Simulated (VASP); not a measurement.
Input of a VASP 6.6.1 run:

File INCAR:

```
PREC = Accurate
ENCUT = 520
EDIFF = 1E-6
ISMEAR = 0
SIGMA = 0.1
LREAL = False
LASPH = True
NELM = 150
ALGO = Fast
ISIF = 2
LWAVE = False
LCHARG = False
ISPIN = 2
MAGMOM = 1.89 0
LORBIT = 11
LMAXMIX = 4
GGA = PS
NBANDS = 24
```

The input KPOINTS:

```
regular mesh
0
Gamma
  18 18 10
```

File POSCAR:

```
MnGa
1.0
    2.7163702394      0.0000000000      0.0000000000
   -1.3581851197      2.3524456334      0.0000000000
    0.0000000000      0.0000000000      4.0655540985
Mn Ga
1 1
Direct
    0.0000000000      0.0000000000      0.0000000000
    0.3333333333      0.6666666667      0.5000000000
```

Potentials or basis: VASP PAW PBE potentials, release 64 (Mn_pv, Ga_d).

Run with:

```sh
$ cat potpaw_PBE.64/Mn_pv/POTCAR potpaw_PBE.64/Ga_d/POTCAR > POTCAR
$ mpirun -np 1 vasp_std > vasp.out
```

Question: Predict the site moments.

Answer: Mn +1.88; Ga -0.09 μB.

Question: What does it give for the net moment?

Answer: 1.79 μB per cell.

Question: Estimate the pressure.

Answer: -3.5 GPa.

Stress tensor (GPa, compression positive):
```
-3.48  0.00  0.00
 0.00 -3.48  0.00
 0.00  0.00 -3.63
```

Caveat: the cell stands under tension; the PAW data sets were made with another functional, which shifts forces and pressure a little.

Cost: the PBEsol single point behind this (2 atoms in its input) took 2.6 min on one MPI rank of Intel Xeon 8481C. The host was shared with other jobs.
